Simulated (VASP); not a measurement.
Write the native input for VASP 6.6.1 that does the following.

| Property | Result |
| --- | --- |
| Task | relaxation of shape and atoms at fixed volume |
| Functional | PBE |
| Potentials or basis | VASP PAW PBE potentials, release 64 (Ba_sv, Te) |
| Cutoff | 600 eV |
| k mesh | 8 × 8 × 4 |
| Occupations | gaussian, width 0.05 eV |
| Spin | no spin polarisation |
| Dipole correction | no |
| Further INCAR settings | ALGO = Normal; EDIFF = 1e-07; IBRION = 2; EDIFFG = -0.01; NSW = 60; ISIF = 4 |

The structure of BaTe lies in POSCAR:

```
BaTe
1.0
    6.0097492478      0.0000000000      0.0000000000
   -3.0048746239      5.2045955189      0.0000000000
    0.0000000000      0.0000000000      7.0488027850
Ba Te
2 2
Direct
    0.6666666667      0.3333333333      0.0625865676
    0.3333333333      0.6666666667      0.5625865676
    0.6666666667      0.3333333333      0.5626134324
    0.3333333333      0.6666666667      0.0626134324
```

These files were run (other wordings do the same):

INCAR

```
SYSTEM = BaTe
PREC     = Accurate       ! precision mode
ENCUT    = 600            ! plane-wave cutoff, eV
EDIFF    = 1E-7           ! SCF threshold, eV
ISMEAR   = 0              ! smearing method
SIGMA    = 0.05           ! smearing width, eV
LREAL    = .False.        ! projectors in reciprocal space
LASPH    = .True.         ! aspherical terms in the spheres
NELM     = 60             ! most SCF steps
ALGO     = Normal         ! electronic algorithm
ISIF     = 4              ! what is computed and relaxed
LWAVE    = .False.        ! write WAVECAR
LCHARG   = .False.        ! write CHGCAR
GGA      = PE             ! functional
IBRION   = 2              ! ionic algorithm
NSW      = 60             ! ionic steps
EDIFFG   = -0.01          ! ionic threshold
```

KPOINTS

```
Automatic mesh
0
Gamma
  8 8 4
  0 0 0
```

Potentials or basis: VASP PAW PBE potentials, release 64 (Ba_sv, Te).

Launch:

```console
$ cat potpaw_PBE.64/Ba_sv/POTCAR potpaw_PBE.64/Te/POTCAR > POTCAR
$ mpirun -np 1 vasp_std > vasp.out
```

It gave:

The pressure after relaxing is -0.2 GPa and the band gap on the k mesh is 1.96 eV (least direct gap 2.25 eV).

Caveat: spin-orbit coupling is left out, which moves the levels of the heavy elements.

Run time: 3.4 min on 1 thread of Oxide Virtual Turin-like Processor, with other jobs on the host, peak memory 0.41 GiB.
